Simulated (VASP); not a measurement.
# Hf2ZrS6 (Fm-3m) in VASP: relaxation of cell and atoms with PBE

Aim: the relaxation of cell and atoms of Hf2ZrS6 with PBE.

Program: VASP 6.6.1. These are calculated values, not measurements. Logs are shortened: lines on timing, memory, paths and dates and some standing lists are left out, and cuts for length are marked.

**1. The cell of the first run**

It takes space group Fm-3m (No. 225, cubic). The conventional cell has a = 8.892 Å, b = 8.892 Å, c = 8.892 Å, α = 90.00°, β = 90.00°, γ = 90.00°. Within 3.2 Å of Zr (site symmetry m-3m) lie 6 S at 2.42 Å. Within 4.1 Å of Hf (site symmetry -43m) lie 12 S at 3.15 Å and 4 Zr at 3.85 Å. S (site symmetry 4mm) has 1 Zr at 2.42 Å and 4 S at 2.86 Å and 4 Hf at 3.15 Å within 3.2 Å.

The cell was generated, and may not be a known phase.

**2. Relaxation of cell and atoms, PBE**

INCAR reads:

```
SYSTEM = Hf2ZrS6
PREC     = Accurate       ! precision mode
ENCUT    = 500            ! plane-wave cutoff, eV
EDIFF    = 1E-7           ! SCF threshold, eV
ISMEAR   = 0              ! smearing method
SIGMA    = 0.1            ! smearing width, eV
LREAL    = .FALSE.        ! projectors in reciprocal space
LASPH    = .TRUE.         ! aspherical terms in the spheres
NELM     = 120            ! most SCF steps
ALGO     = Normal         ! electronic algorithm
ISIF     = 3              ! what is computed and relaxed
LWAVE    = .FALSE.        ! write WAVECAR
LCHARG   = .FALSE.        ! write CHGCAR
GGA      = PE             ! functional
IBRION   = 2              ! ionic algorithm
NSW      = 100            ! ionic steps
EDIFFG   = -0.01          ! ionic threshold
GGA_COMPAT= .FALSE.      
NELMIN   = 4
```

KPOINTS reads:

```
regular mesh
0
G
  8 8 8
  0 0 0
```

POSCAR reads:

```
Hf2ZrS6
1.0
    0.0000000000      4.4459310095      4.4459310095
    4.4459310095      0.0000000000      4.4459310095
    4.4459310095      4.4459310095      0.0000000000
Zr Hf S
1 2 6
Direct
    0.0000000000      0.0000000000      0.0000000000
    0.7500000000      0.7500000000      0.7500000000
    0.2500000000      0.2500000000      0.2500000000
    0.2726680689      0.7273319311      0.7273319311
    0.2726680689      0.2726680689      0.7273319311
    0.7273319311      0.2726680689      0.7273319311
    0.7273319311      0.7273319311      0.2726680689
    0.7273319311      0.2726680689      0.2726680689
    0.2726680689      0.7273319311      0.2726680689
```

Potentials or basis: VASP PAW PBE potentials, release 64 (Zr_sv, Hf_pv, S).

Command:

```console
> cat potpaw_PBE.64/Zr_sv/POTCAR potpaw_PBE.64/Hf_pv/POTCAR potpaw_PBE.64/S/POTCAR > POTCAR
> mpirun -np 1 vasp_std > vasp.out
```

OUTCAR:

```text
SYSTEM = Hf2ZrS6
   PREC = Accurate
   ENCUT = 500
   EDIFF = 1E-7
   ISMEAR = 0
   LREAL = .FALSE.
   LASPH = .TRUE.
   NELM = 120
   ISIF = 3
   GGA = PE
   IBRION = 2
   NSW = 100
   EDIFFG = -0.01
   NELMIN = 4

 ion  position               nearest neighbor table
   1  0.000  0.000  0.000-   4 2.42   5 2.42   6 2.42   7 2.42   8 2.42   9 2.42   2 3.85   2 3.85
                             2 3.85   3 3.85   3 3.85   3 3.85   3 3.85   2 3.85
   2  0.750  0.750  0.750-   4 3.15   5 3.15   9 3.15   5 3.15   6 3.15   8 3.15   7 3.15   8 3.15
                             9 3.15   4 3.15   6 3.15   7 3.15   1 3.85   1 3.85   1 3.85   1 3.85
   3  0.250  0.250  0.250-   5 3.15   8 3.15   9 3.15   4 3.15   5 3.15   6 3.15   4 3.15   7 3.15
                             9 3.15   6 3.15   7 3.15   8 3.15   1 3.85   1 3.85   1 3.85   1 3.85
   4  0.273  0.727  0.727-   1 2.42   3 3.15   3 3.15   2 3.15   2 3.15
   5  0.273  0.273  0.727-   1 2.42   3 3.15   3 3.15   2 3.15   2 3.15
   6  0.727  0.273  0.727-   1 2.42   3 3.15   3 3.15   2 3.15   2 3.15
   7  0.727  0.727  0.273-   1 2.42   3 3.15   3 3.15   2 3.15   2 3.15
   8  0.727  0.273  0.273-   1 2.42   3 3.15   3 3.15   2 3.15   2 3.15
   9  0.273  0.727  0.273-   1 2.42   3 3.15   3 3.15   2 3.15   2 3.15

  LATTYP: Found a face centered cubic cell.
 ALAT       =     8.8918620190

  Lattice vectors:

 A1 = (   0.0000000000,   4.4459310095,   4.4459310095)
 A2 = (   4.4459310095,   0.0000000000,   4.4459310095)
 A3 = (   4.4459310095,   4.4459310095,   0.0000000000)

Analysis of symmetry for initial positions (statically):
=====================================================================
 Subroutine PRICEL returns:
 Original cell was already a primitive cell.

 Routine SETGRP: Setting up the symmetry group for a
 face centered cubic supercell.

 Subroutine GETGRP returns: Found 48 space group operations
 (whereof 48 operations were pure point group operations)
 out of a pool of 48 trial point group operations.

The static configuration has the point symmetry O_h .

Analysis of symmetry for dynamics (positions and initial velocities):
=====================================================================
 Subroutine PRICEL returns:
 Original cell was already a primitive cell.

 Routine SETGRP: Setting up the symmetry group for a
 face centered cubic supercell.

 Subroutine GETGRP returns: Found 48 space group operations
 (whereof 48 operations were pure point group operations)
 out of a pool of 48 trial point group operations.

The dynamic configuration has the point symmetry O_h .

 Subroutine INISYM returns: Found 48 space group operations
 (whereof 48 operations are pure point group operations),
 and found     1 'primitive' translations

----------------------------------------------------------------------------------------

                                     Primitive cell

  volume of cell :     175.7592

  direct lattice vectors                    reciprocal lattice vectors
     0.000000000  4.445931009  4.445931009    -0.112462384  0.112462384  0.112462384
     4.445931009  0.000000000  4.445931009     0.112462384 -0.112462384  0.112462384
     4.445931009  4.445931009  0.000000000     0.112462384  0.112462384 -0.112462384

  length of vectors
     6.287495931  6.287495931  6.287495931     0.194790563  0.194790563  0.194790563

  position of ions in fractional coordinates (direct lattice)
     0.000000000  0.000000000  0.000000000
     0.750000000  0.750000000  0.750000000
     0.250000000  0.250000000  0.250000000
     0.272668069  0.727331931  0.727331931
     0.272668069  0.272668069  0.727331931
     0.727331931  0.272668069  0.727331931
     0.727331931  0.727331931  0.272668069
     0.727331931  0.272668069  0.272668069
     0.272668069  0.727331931  0.272668069

  ion indices of the primitive-cell ions
   primitive index   ion index
                 1           1
                 2           2
                 3           3
                 4           4
                 5           5
                 6           6
                 7           7
                 8           8
                 9           9

----------------------------------------------------------------------------------------

 KPOINTS: regular mesh

Automatic generation of k-mesh.
 Grid dimensions read from file:
 generate k-points for:    8    8    8

 Generating k-lattice:

  Cartesian coordinates                     Fractional coordinates (reciprocal lattice)
    -0.014057798  0.014057798  0.014057798     0.125000000  0.000000000  0.000000000
     0.014057798 -0.014057798  0.014057798     0.000000000  0.125000000  0.000000000
     0.014057798  0.014057798 -0.014057798     0.000000000  0.000000000  0.125000000

  Length of vectors
     0.024348820  0.024348820  0.024348820

  Shift w.r.t. Gamma in fractional coordinates (k-lattice)
     0.000000000  0.000000000  0.000000000

 Subroutine IBZKPT returns following result:
 ===========================================

 Found     29 irreducible k-points:

 Following reciprocal coordinates:
            Coordinates               Weight
  0.000000  0.000000  0.000000      1.000000
  0.125000  0.000000  0.000000      8.000000
  0.250000  0.000000  0.000000      8.000000
  0.375000  0.000000  0.000000      8.000000
  0.500000  0.000000  0.000000      4.000000
  0.125000  0.125000  0.000000      6.000000
[... 16 lines left out ...]
  0.500000  0.250000  0.125000     48.000000
 -0.375000  0.250000  0.125000     24.000000
 [... further k-points ...]
   k-points           NKPTS =     29   k-points in BZ     NKDIM =     29   number of bands    NBANDS=     40
   number of dos      NEDOS =    301   number of ions     NIONS =      9
   total plane-waves  NPLWV = 110592
   dimension x,y,z NGX =    48 NGY =   48 NGZ =   48
   dimension x,y,z NGXF=    96 NGYF=   96 NGZF=   96
   ions per type =               1   2   6
   NGX,Y,Z   is equivalent  to a cutoff of  12.69, 12.69, 12.69 a.u.
   NGXF,Y,Z  is equivalent  to a cutoff of  25.38, 25.38, 25.38 a.u.
 SYSTEM =  Hf2ZrS6
   PREC   = accura    normal or accurate (medium, high low for compatibility)
   ISTART =      0    job   : 0-new  1-cont  2-samecut
   ICHARG =      2    charge: 1-file 2-atom 10-const
   ISPIN  =      1    spin polarized calculation?
   LNONCOLLINEAR =      F non collinear calculations
   LSORBIT =      F    spin-orbit coupling
   LASPH  =      T    aspherical Exc in radial PAW
   ENCUT  =  500.0 eV  36.75 Ry    6.06 a.u.  11.46 11.46 11.46*2*pi/ulx,y,z
   NELM   =    120;   NELMIN=  4; NELMDL= -5     # of ELM steps
   EDIFF  = 0.1E-06   stopping-criterion for ELM
   LREAL  =      F    real-space projection
   EDIFFG = -.1E-01   stopping-criterion for IOM
   NSW    =    100    number of steps for IOM
   IBRION =      2    ionic relax: 0-MD 1-quasi-New 2-CG
   NFREE  =      1    steps in history (QN), initial steepest desc. (CG)
   ISIF   =      3    stress and relaxation
   ISYM   =      2    0-nonsym 1-usesym 2-fastsym
   POTIM  = 0.5000    time-step for ionic-motion
   TEBEG  =    0.0;   TEEND  =   0.0 temperature during run
   PSTRESS=    0.0 pullay stress
   NELECT =      68.0000    total number of electrons
   NUPDOWN=      -1.0000    fix difference up-down
   EMIN   =  10.00;   EMAX   =-10.00  energy-range for DOS
   EFERMI =   0.00;   METHOD = LEGACY
   ISMEAR =     0;   SIGMA  =   0.10  broadening in eV -4-tet -1-fermi 0-gaus
   EFERMI_NEDOS =   21; number of points for ismear=-14 and -15
   IALGO  =     38    algorithm
   IMIX   =      4    mixing-type and parameters
     AMIX     =   0.40;   BMIX     =  1.00
     AMIX_MAG =   1.60;   BMIX_MAG =  1.00
  volume/ion in A,a.u.               =      19.53       131.79
  Fermi-wavevector in a.u.,A,eV,Ry     =   1.192903  2.254260 19.361325  1.423017
  Thomas-Fermi vector in A             =   2.328930
   LORBIT       =      0    0 simple, 1 ext, 2 COOP (PROOUT), +10 PAW based schemes
   GGA     = PE    functional components
   LHFCALC =     F    Hartree Fock is set to
   AEXX    =    0.0000 exact exchange contribution
   IVDW    =     0    specifies the selected vdW correction
   LEPSILON=     F    determine dielectric tensor
   LRPA    =     F    only Hartree local field effects (RPA)
 conjugate gradient relaxation of ions
 non-spin polarized calculation
 Gauss-broadening in eV      SIGMA  =   0.10
  energy-cutoff  :      500.00
  volume of cell :      175.76
 maximum number of plane-waves:      4520
 NGX is ok and might be reduce to    48

 number of electron      67.9999996 magnetization

 Free energy of the ion-electron system (eV)
  ---------------------------------------------------
  ext. energy  EPLUGINS =         0.00000000
  ---------------------------------------------------
  free energy    TOTEN  =       -55.03799795 eV

  energy without entropy =      -55.01327901  energy(sigma->0) =      -55.02563848

 E-fermi :   6.6142     XC(G=0): -10.6655

 val. band max:        6.5906901657   @ k =  -0.3750   0.2500   0.0000
 cond. band min:       6.6208600714   @ k =   0.1250   0.0000   0.0000
 fundamental gap:      0.0301699057
 Fermi energy:         6.6141819845

 k-point     1 :       0.0000    0.0000    0.0000
  band No.  band energies     occupation
      1     -41.9078      2.00000
      2     -26.5981      2.00000
      3     -26.5981      2.00000
      4     -26.5981      2.00000
      5     -26.5916      2.00000
      6     -26.5916      2.00000
[... 32 lines left out ...]
     39       6.9197      0.00002
     40       6.9197      0.00002

 k-point     2 :       0.1250    0.0000    0.0000
  band No.  band energies     occupation
      1     -41.9078      2.00000
      2     -26.5979      2.00000
      3     -26.5978      2.00000
      4     -26.5978      2.00000
      5     -26.5918      2.00000
      6     -26.5918      2.00000
[... 935 lines left out ...]
     39       7.7483      0.00000
     40       8.0642      0.00000

 k-point    24 :      -0.3750    0.2500    0.1250
  band No.  band energies     occupation
      1     -41.9078      2.00000
      2     -26.5984      2.00000
      3     -26.5983      2.00000
      4     -26.5950      2.00000
      5     -26.5950      2.00000
      6     -26.5917      2.00000
[... 32 lines left out ...]
     39       7.9551      0.00000
     40       8.0231      0.00000

 [... further k-points ...]

------------------------ aborting loop because EDIFF is reached ----------------------------------------

  FORCE on cell =-STRESS in cart. coord.  units (eV):
  Direction    XX          YY          ZZ          XY          YZ          ZX
  --------------------------------------------------------------------------------------
  -------------------------------------------------------------------------------------
  Total        0.0465803      0.0465803      0.0465803     -0.0000000      0.0000000      0.0000000
  in kB        0.4246142      0.4246142      0.4246142     -0.0000000      0.0000000      0.0000000
  external PRESSURE =       0.4246142 kB  Pullay stress =       0.0000000 kB

 VOLUME and BASIS-vectors are now :
 -----------------------------------------------------------------------------
  energy-cutoff  :      500.00
  volume of cell :      175.76
      direct lattice vectors                 reciprocal lattice vectors
     0.000000000  4.445931009  4.445931009    -0.112462384  0.112462384  0.112462384
     4.445931009  0.000000000  4.445931009     0.112462384 -0.112462384  0.112462384
     4.445931009  4.445931009  0.000000000     0.112462384  0.112462384 -0.112462384

 POSITION                                       TOTAL-FORCE (eV/Angst)
 -----------------------------------------------------------------------------------
      0.00000      0.00000      0.00000        -0.000000      0.000000      0.000000
      6.66890      6.66890      6.66890        -0.000000     -0.000000     -0.000000
      2.22297      2.22297      2.22297         0.000000      0.000000     -0.000000
      6.46734      4.44593      4.44593        -0.004877      0.000000      0.000000
      4.44593      4.44593      2.42453        -0.000000      0.000000      0.004877
      4.44593      6.46734      4.44593        -0.000000     -0.004877      0.000000
      4.44593      4.44593      6.46734        -0.000000      0.000000     -0.004877
      2.42453      4.44593      4.44593         0.004877      0.000000      0.000000
      4.44593      2.42453      4.44593        -0.000000      0.004877      0.000000
 -----------------------------------------------------------------------------------
    total drift:                               -0.000000      0.000000      0.000000

  FREE ENERGIE OF THE ION-ELECTRON SYSTEM (eV)
  ---------------------------------------------------
  free  energy   TOTEN  =       -55.0379979536 eV

  energy  without entropy=      -55.0132790071  energy(sigma->0) =      -55.02563848

 reached required accuracy - stopping structural energy minimisation
```

Wall time 5.4 min (1 thread of Oxide Virtual Turin-like, shared host); peak memory 0.4 GiB.

What came out:

```
Free energy                  : -55.0380 eV
Pressure after relaxing      : 0.0 GPa
Largest force after relaxing : 0.005 eV/Å
Band gap on the k mesh       : zero (bands 34 and 35 overlap by 0.37 eV)
```

Forces on the atoms (eV/Å):
```
Zr   0.000  0.000  0.000
Hf   0.000  0.000  0.000
Hf   0.000  0.000  0.000
S   -0.005  0.000  0.000
S    0.000  0.000  0.005
S    0.000 -0.005  0.000
S    0.000  0.000 -0.005
S    0.005  0.000  0.000
S    0.000  0.005  0.000
```

Final structure:
```yaml
crystal:
  lattice:
    - [0.00000, 4.44593, 4.44593]
    - [4.44593, 0.00000, 4.44593]
    - [4.44593, 4.44593, 0.00000]
  atoms:
    - { symbol: Zr, position: [0.00000, 0.00000, 0.00000] }
    - { symbol: Hf, position: [0.75000, 0.75000, 0.75000] }
    - { symbol: Hf, position: [0.25000, 0.25000, 0.25000] }
    - { symbol: S, position: [0.27267, 0.72733, 0.72733] }
    - { symbol: S, position: [0.27267, 0.27267, 0.72733] }
    - { symbol: S, position: [0.72733, 0.27267, 0.72733] }
    - { symbol: S, position: [0.72733, 0.72733, 0.27267] }
    - { symbol: S, position: [0.72733, 0.27267, 0.27267] }
    - { symbol: S, position: [0.27267, 0.72733, 0.27267] }
```

Caveat: the relaxation stopped at its first step, so nothing moved; spin-orbit coupling is left out, which moves the levels of the heavy elements.

The gap in the log of VASP goes by the Fermi energy; the results here count the filled bands.